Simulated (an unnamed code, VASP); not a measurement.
**One calculation of TaN, two programs**

```
Ta N
1.0
     2.18784    2.18784    0.00000
    -2.18784    2.18784    0.00000
     0.00000    0.00000    4.24442
Ta N
2 2
Direct
  0.50000 0.50000 0.00000
  0.00000 0.00000 0.50000
  0.00000 0.00000 0.00000
  0.50000 0.50000 0.50000
```

Change from the starting cell: strain along c alone, the other axes held, atoms relaxed: -3.0 %.

Alike in both runs: task single point; functional PBEsol; k mesh 16 × 16 × 12; occupations gaussian, width 0.1 eV; no spin polarisation.

```csv
,VASP,unnamed code
version,VASP 6.6.1,unnamed code
potentials or method,"VASP PAW PBE potentials, release 64 (Ta_pv, N)","scalar-relativistic, plane waves, PAW"
plane-wave cutoff (eV),520,420
valence electrons in the cell,32,36
```

|  | VASP | unnamed code | unnamed code less VASP |
| --- | --- | --- | --- |
| gap on the k mesh at the Fermi level (eV) | none | none | - |
| pressure (GPa) | 13.6 | 12.5 | -1.19 |
| traceless stress, the component that is largest in VASP (GPa) | 15.24 | 15.07 | -0.169 |

VASP's potentials were made for PBE, not for PBEsol. A gap of «none» marks a metal or a gap that the smearing closes. The functional is the same, so the differences come from potentials, cutoffs and numerics. VASP's potentials hold 32 valence electrons a cell and the unnamed code's 36, so a difference there can come from the potentials and not from the codes.

Neither program's run includes spin-orbit coupling.

Run times:

- unnamed code: 15 s of wall time on 1 thread of an Intel Xeon 6975P-C (Granite Rapids), started by `dft run input.yaml --threads 1 --pin off --max-ram 2560MiB --backend cpu --events-out ev --progress --plain --runs-dir out`.

Each run was timed once on a shared host, so it is rough. A time includes anything else that the run computed. The unnamed code was a development build.
